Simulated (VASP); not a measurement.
# Cr (Fd-3m) in VASP: further runs

The runs below take Cr through single point, with LDA.

All numbers are computed with VASP 6.6.1; they aren't measurements. Logs are shortened: lines on timing, memory, paths and dates and some standing lists are left out, and cuts for length are marked.

### Step 1. The cell of the first run

It takes space group Fd-3m (No. 227, cubic). The conventional cell has a = 5.008 Å, b = 5.008 Å, c = 5.008 Å, α = 90.00°, β = 90.00°, γ = 90.00°. Cr (site symmetry -43m) has 4 Cr at 2.17 Å within 2.9 Å.

This isn't the form of Cr at room conditions, which is bcc.

### Step 2. Single point, LDA (15.70 Å³/atom)

File INCAR:

```
  ALGO = Normal
  EDIFF = 1E-7
  ENCUT = 520
  GGA = CA
  ISIF = 2
  ISMEAR = -1
  LASPH = True
  LCHARG = False
  LREAL = False
  LWAVE = False
  NBANDS = 19
  NELM = 100
  PREC = Accurate
  SIGMA = 0.1
```

File KPOINTS:

```
k-points
0
Gamma
  18 18 18
```

File POSCAR:

```
Cr
1.0
    0.0000000000      2.5039028558      2.5039028558
    2.5039028558      0.0000000000      2.5039028558
    2.5039028558      2.5039028558      0.0000000000
Cr
2
Direct
    0.1250000000      0.1250000000      0.1250000000
    0.8750000000      0.8750000000      0.8750000000
```

Potentials or basis: VASP PAW LDA potentials, release 64 (Cr_pv).

Command:

```console
> cat potpaw_LDA.64/Cr_pv/POTCAR > POTCAR
> mpirun -np 1 vasp_std > vasp.out
```

OUTCAR:

```text
EDIFF = 1E-7
   ENCUT = 520
   GGA = CA
   ISIF = 2
   ISMEAR = -1
   LASPH = True
   LREAL = False
   NELM = 100
   PREC = Accurate

 ion  position               nearest neighbor table
   1  0.125  0.125  0.125-   2 2.17   2 2.17   2 2.17   2 2.17
   2  0.875  0.875  0.875-   1 2.17   1 2.17   1 2.17   1 2.17

  LATTYP: Found a face centered cubic cell.
 ALAT       =     5.0078057116

  Lattice vectors:

 A1 = (   0.0000000000,   2.5039028558,   2.5039028558)
 A2 = (   2.5039028558,   0.0000000000,   2.5039028558)
 A3 = (   2.5039028558,   2.5039028558,   0.0000000000)

Analysis of symmetry for initial positions (statically):
=====================================================================
 Subroutine PRICEL returns:
 Original cell was already a primitive cell.

 Routine SETGRP: Setting up the symmetry group for a
 face centered cubic supercell.

 Subroutine GETGRP returns: Found 48 space group operations
 (whereof 12 operations were pure point group operations)
 out of a pool of 48 trial point group operations.

The static configuration has the point symmetry D_3d.
 The point group associated with its full space group is O_h .

Analysis of symmetry for dynamics (positions and initial velocities):
=====================================================================
 Subroutine PRICEL returns:
 Original cell was already a primitive cell.

 Routine SETGRP: Setting up the symmetry group for a
 face centered cubic supercell.

 Subroutine GETGRP returns: Found 48 space group operations
 (whereof 12 operations were pure point group operations)
 out of a pool of 48 trial point group operations.

The dynamic configuration has the point symmetry D_3d.
 The point group associated with its full space group is O_h .

 Subroutine INISYM returns: Found 48 space group operations
 (whereof 12 operations are pure point group operations),
 and found     1 'primitive' translations

----------------------------------------------------------------------------------------

                                     Primitive cell

  volume of cell :      31.3966

  direct lattice vectors                    reciprocal lattice vectors
     0.000000000  2.503902856  2.503902856    -0.199688258  0.199688258  0.199688258
     2.503902856  0.000000000  2.503902856     0.199688258 -0.199688258  0.199688258
     2.503902856  2.503902856  0.000000000     0.199688258  0.199688258 -0.199688258

  length of vectors
     3.541053378  3.541053378  3.541053378     0.345870209  0.345870209  0.345870209

  position of ions in fractional coordinates (direct lattice)
     0.125000000  0.125000000  0.125000000
     0.875000000  0.875000000  0.875000000

  ion indices of the primitive-cell ions
   primitive index   ion index
                 1           1
                 2           2

----------------------------------------------------------------------------------------

 KPOINTS: k-points

Automatic generation of k-mesh.
 Grid dimensions read from file:
 generate k-points for:   18   18   18

 Generating k-lattice:

  Cartesian coordinates                     Fractional coordinates (reciprocal lattice)
    -0.011093792  0.011093792  0.011093792     0.055555556  0.000000000  0.000000000
     0.011093792 -0.011093792  0.011093792     0.000000000  0.055555556  0.000000000
     0.011093792  0.011093792 -0.011093792     0.000000000  0.000000000  0.055555556

  Length of vectors
     0.019215012  0.019215012  0.019215012

  Shift w.r.t. Gamma in fractional coordinates (k-lattice)
     0.000000000  0.000000000  0.000000000

 Subroutine IBZKPT returns following result:
 ===========================================

 Found    195 irreducible k-points:

 Following reciprocal coordinates:
            Coordinates               Weight
  0.000000  0.000000  0.000000      1.000000
  0.055556  0.000000  0.000000      8.000000
  0.111111  0.000000  0.000000      8.000000
  0.166667  0.000000  0.000000      8.000000
  0.222222  0.000000  0.000000      8.000000
  0.277778  0.000000  0.000000      8.000000
[... 16 lines left out ...]
 -0.277778  0.055556  0.000000     24.000000
 -0.222222  0.055556  0.000000     24.000000
 [... further k-points ...]
   k-points           NKPTS =    195   k-points in BZ     NKDIM =    195   number of bands    NBANDS=     19
   number of dos      NEDOS =    301   number of ions     NIONS =      2
   total plane-waves  NPLWV =  21952
   dimension x,y,z NGX =    28 NGY =   28 NGZ =   28
   dimension x,y,z NGXF=    56 NGYF=   56 NGZF=   56
   ions per type =               2
   NGX,Y,Z   is equivalent  to a cutoff of  13.15, 13.15, 13.15 a.u.
   NGXF,Y,Z  is equivalent  to a cutoff of  26.29, 26.29, 26.29 a.u.
 SYSTEM =  unknown system
   PREC   = accura    normal or accurate (medium, high low for compatibility)
   ISTART =      0    job   : 0-new  1-cont  2-samecut
   ICHARG =      2    charge: 1-file 2-atom 10-const
   ISPIN  =      1    spin polarized calculation?
   LNONCOLLINEAR =      F non collinear calculations
   LSORBIT =      F    spin-orbit coupling
   LASPH  =      T    aspherical Exc in radial PAW
   ENCUT  =  520.0 eV  38.22 Ry    6.18 a.u.   6.58  6.58  6.58*2*pi/ulx,y,z
   NELM   =    100;   NELMIN=  2; NELMDL= -5     # of ELM steps
   EDIFF  = 0.1E-06   stopping-criterion for ELM
   LREAL  =      F    real-space projection
   EDIFFG = 0.1E-05   stopping-criterion for IOM
   NSW    =      0    number of steps for IOM
   IBRION =     -1    ionic relax: 0-MD 1-quasi-New 2-CG
   NFREE  =      0    steps in history (QN), initial steepest desc. (CG)
   ISIF   =      2    stress and relaxation
   ISYM   =      2    0-nonsym 1-usesym 2-fastsym
   POTIM  = 0.5000    time-step for ionic-motion
   TEBEG  =    0.0;   TEEND  =   0.0 temperature during run
   PSTRESS=    0.0 pullay stress
   NELECT =      24.0000    total number of electrons
   NUPDOWN=      -1.0000    fix difference up-down
   EMIN   =  10.00;   EMAX   =-10.00  energy-range for DOS
   EFERMI =   0.00;   METHOD = LEGACY
   ISMEAR =    -1;   SIGMA  =   0.10  broadening in eV -4-tet -1-fermi 0-gaus
   EFERMI_NEDOS =   21; number of points for ismear=-14 and -15
   IALGO  =     38    algorithm
   IMIX   =      4    mixing-type and parameters
     AMIX     =   0.40;   BMIX     =  1.00
     AMIX_MAG =   1.60;   BMIX_MAG =  1.00
  volume/ion in A,a.u.               =      15.70       105.94
  Fermi-wavevector in a.u.,A,eV,Ry     =   1.496871  2.828676 30.485533  2.240623
  Thomas-Fermi vector in A             =   2.608832
   LORBIT       =      0    0 simple, 1 ext, 2 COOP (PROOUT), +10 PAW based schemes
   GGA     = CA    functional components
   LHFCALC =     F    Hartree Fock is set to
   AEXX    =    0.0000 exact exchange contribution
   IVDW    =     0    specifies the selected vdW correction
   LEPSILON=     F    determine dielectric tensor
   LRPA    =     F    only Hartree local field effects (RPA)
 non-spin polarized calculation
  energy-cutoff  :      520.00
  volume of cell :       31.40
 maximum number of plane-waves:       877
   NGX = 13   NGY = 13   NGZ = 13

 number of electron      24.0000010 magnetization

 Free energy of the ion-electron system (eV)
  ---------------------------------------------------
  ext. energy  EPLUGINS =         0.00000000
  ---------------------------------------------------
  free energy    TOTEN  =       -16.83777893 eV

  energy without entropy =      -16.71292257  energy(sigma->0) =      -16.77535075

 E-fermi :   6.6076     XC(G=0): -11.8950

 val. band max:        6.6025380825   @ k =  -0.1667   0.2778   0.1111
 cond. band min:       6.6096856183   @ k =   0.4444   0.1667   0.0556
 fundamental gap:      0.0071475358
 Fermi energy:         6.6075626485

 k-point     1 :       0.0000    0.0000    0.0000
  band No.  band energies     occupation
      1     -35.7406      2.00000
      2     -35.7406      2.00000
      3     -35.7406      2.00000
      4     -34.8068      2.00000
      5     -34.8068      2.00000
      6     -34.8068      2.00000
[... 11 lines left out ...]
     18      13.2199      0.00000
     19      13.2210      0.00000

 k-point     2 :       0.0556    0.0000    0.0000
  band No.  band energies     occupation
      1     -35.7445      2.00000
      2     -35.7445      2.00000
      3     -35.7409      2.00000
      4     -34.8073      2.00000
      5     -34.8028      2.00000
      6     -34.8028      2.00000
[... 11 lines left out ...]
     18      13.2198      0.00000
     19      13.2210      0.00000

 k-point     3 :       0.1111    0.0000    0.0000
  band No.  band energies     occupation
      1     -35.7556      2.00000
      2     -35.7556      2.00000
      3     -35.7419      2.00000
      4     -34.8086      2.00000
      5     -34.7915      2.00000
      6     -34.7915      2.00000
[... 11 lines left out ...]
     18      13.2198      0.00000
     19      13.2209      0.00000

 k-point     4 :       0.1667    0.0000    0.0000
  band No.  band energies     occupation
      1     -35.7721      2.00000
      2     -35.7721      2.00000
      3     -35.7437      2.00000
      4     -34.8103      2.00000
      5     -34.7745      2.00000
      6     -34.7745      2.00000
[... 11 lines left out ...]
     18      13.2198      0.00000
     19      13.2209      0.00000

 k-point     5 :       0.2222    0.0000    0.0000
  band No.  band energies     occupation
      1     -35.7917      2.00000
      2     -35.7917      2.00000
      3     -35.7462      2.00000
      4     -34.8121      2.00000
      5     -34.7545      2.00000
      6     -34.7545      2.00000
[... 11 lines left out ...]
     18      13.2197      0.00000
     19      13.2208      0.00000

 k-point     6 :       0.2778    0.0000    0.0000
  band No.  band energies     occupation
      1     -35.8117      2.00000
      2     -35.8117      2.00000
      3     -35.7493      2.00000
      4     -34.8134      2.00000
      5     -34.7340      2.00000
      6     -34.7340      2.00000
[... 11 lines left out ...]
     18      13.2192      0.00000
     19      13.2206      0.00000

 k-point     7 :       0.3333    0.0000    0.0000
  band No.  band energies     occupation
      1     -35.8298      2.00000
      2     -35.8298      2.00000
      3     -35.7527      2.00000
      4     -34.8142      2.00000
      5     -34.7155      2.00000
      6     -34.7155      2.00000
[... 11 lines left out ...]
     18      12.9077      0.00000
     19      13.2215      0.00000

 k-point     8 :       0.3889    0.0000    0.0000
  band No.  band energies     occupation
      1     -35.8441      2.00000
      2     -35.8441      2.00000
      3     -35.7557      2.00000
      4     -34.8144      2.00000
      5     -34.7008      2.00000
      6     -34.7008      2.00000
[... 256 lines left out ...]
 k-point    20 :      -0.4444    0.0556    0.0000
  band No.  band energies     occupation
      1     -35.8783      2.00000
      2     -35.8564      2.00000
      3     -35.7310      2.00000
      4     -34.8372      2.00000
      5     -34.6881      2.00000
      6     -34.6711      2.00000
[... 11 lines left out ...]
     18      10.9778      0.00000
     19      13.2201      0.00000

 k-point    21 :      -0.3889    0.0556    0.0000
  band No.  band energies     occupation
      1     -35.8726      2.00000
      2     -35.8466      2.00000
      3     -35.7311      2.00000
      4     -34.8359      2.00000
      5     -34.6981      2.00000
      6     -34.6765      2.00000
[... 11 lines left out ...]
     18      11.5877      0.00000
     19      13.2206      0.00000

 k-point    22 :      -0.3333    0.0556    0.0000
  band No.  band energies     occupation
      1     -35.8605      2.00000
      2     -35.8317      2.00000
      3     -35.7310      2.00000
      4     -34.8338      2.00000
      5     -34.7133      2.00000
      6     -34.6882      2.00000
[... 11 lines left out ...]
     18      12.5428      0.00000
     19      13.2209      0.00000

 k-point    23 :      -0.2778    0.0556    0.0000
  band No.  band energies     occupation
      1     -35.8431      2.00000
      2     -35.8133      2.00000
      3     -35.7310      2.00000
      4     -34.8308      2.00000
      5     -34.7322      2.00000
      6     -34.7052      2.00000
[... 11 lines left out ...]
     18      13.2184      0.00000
     19      13.2205      0.00000

 k-point    24 :      -0.2222    0.0556    0.0000
  band No.  band energies     occupation
      1     -35.8220      2.00000
      2     -35.7932      2.00000
      3     -35.7314      2.00000
      4     -34.8269      2.00000
      5     -34.7528      2.00000
      6     -34.7259      2.00000
[... 11 lines left out ...]
     18      13.2197      0.00000
     19      13.2208      0.00000

 [... further k-points ...]
[... 5 lines left out ...]
  --------------------------------------------------------------------------------------
  -------------------------------------------------------------------------------------
  Total       -0.7740066     -0.7740066     -0.7740066      0.0000000      0.0000000      0.0000000
  in kB      -39.4977921    -39.4977921    -39.4977921      0.0000000      0.0000000      0.0000000
  external PRESSURE =     -39.4977921 kB  Pullay stress =       0.0000000 kB

 VOLUME and BASIS-vectors are now :
 -----------------------------------------------------------------------------
  energy-cutoff  :      520.00
  volume of cell :       31.40
      direct lattice vectors                 reciprocal lattice vectors
     0.000000000  2.503902856  2.503902856    -0.199688258  0.199688258  0.199688258
     2.503902856  0.000000000  2.503902856     0.199688258 -0.199688258  0.199688258
     2.503902856  2.503902856  0.000000000     0.199688258  0.199688258 -0.199688258

 POSITION                                       TOTAL-FORCE (eV/Angst)
 -----------------------------------------------------------------------------------
      0.62598      0.62598      0.62598        -0.000000     -0.000000     -0.000000
      4.38183      4.38183      4.38183         0.000000      0.000000      0.000000
 -----------------------------------------------------------------------------------
    total drift:                                0.000000     -0.000000     -0.000000

  FREE ENERGIE OF THE ION-ELECTRON SYSTEM (eV)
  ---------------------------------------------------
  free  energy   TOTEN  =       -16.8377789345 eV

  energy  without entropy=      -16.7129225725  energy(sigma->0) =      -16.77535075
```

It took 2.2 min on 1 thread of Intel Xeon 8259CL, shared host; peak memory 0.21 GiB.

What came out:

| Property | Result |
| --- | --- |
| Free energy | -16.8378 eV |
| Pressure | -3.9 GPa |
| Band gap on the k mesh | zero (bands 12 and 13 overlap by 0.54 eV) |

Levels at points of the mesh, in eV from the Fermi level:
```tsv
k point	band 8	band 9	band 10	band 11	band 12	band 13	band 14	band 15	band 16	band 17
(0.00, 0.00, 0.00)	-1.74	-1.74	-1.12	-1.12	-1.12	1.10	1.10	1.10	3.28	3.28
(0.50, 0.00, 0.00)	-2.09	-1.62	-1.62	-1.17	-1.17	0.07	1.88	1.88	2.91	2.91
(0.50, 0.50, 0.00)	-2.83	-1.08	-1.08	0.01	0.01	0.71	0.71	3.16	3.16	4.30
```

Caveat: the cell stands under tension; the run has no spin polarisation.

### Step 3. Single point, LDA (16.30 Å³/atom)

This run uses another cell than the first one, of 16.30 Å³/atom.

File INCAR:

```
SYSTEM = Cr
ALGO = Normal ; EDIFF = 1E-6
ENCUT = 520 ; ISIF = 2
ISMEAR = -1 ; LASPH = .TRUE.
LCHARG = .FALSE. ; LREAL = .FALSE.
LWAVE = .FALSE. ; NBANDS = 19
NELM = 60 ; PREC = Accurate
SIGMA = 0.1
```

File KPOINTS:

```
k-points
0
G
  18 18 18
  0 0 0
```

File POSCAR:

```
Cr
1.0
    0.0000000000      2.5356011937      2.5356011937
    2.5356011937      0.0000000000      2.5356011937
    2.5356011937      2.5356011937      0.0000000000
Cr
2
Direct
    0.1250000000      0.1250000000      0.1250000000
    0.8750000000      0.8750000000      0.8750000000
```

Potentials or basis: VASP PAW LDA potentials, release 64 (Cr_pv).

Command:

```console
> cat potpaw_LDA.64/Cr_pv/POTCAR > POTCAR
> mpirun -np 1 vasp_std > vasp.out
```

Run time: 2.1 min. Hardware: 1 thread of Intel Xeon 8259CL, shared host; peak memory 0.22 GiB.

Results (log left out):

| Quantity | Value |
| --- | --- |
| Free energy | -16.7934 eV |
| Pressure | -7.8 GPa |
| Band gap on the k mesh | zero (bands 12 and 13 overlap by 0.52 eV) |

Levels at points of the mesh, in eV from the Fermi level:
```csv
k point,band 8,band 9,band 10,band 11,band 12,band 13,band 14,band 15,band 16,band 17
"(0.00, 0.00, 0.00)",-1.62,-1.62,-1.06,-1.06,-1.06,1.07,1.07,1.07,3.15,3.15
"(0.50, 0.00, 0.00)",-1.94,-1.51,-1.51,-1.10,-1.10,0.03,1.82,1.82,2.80,2.80
"(0.50, 0.50, 0.00)",-2.66,-1.00,-1.00,-0.05,-0.05,0.71,0.71,3.04,3.04,4.14
```

Caveat: the cell stands under tension; the run has no spin polarisation.
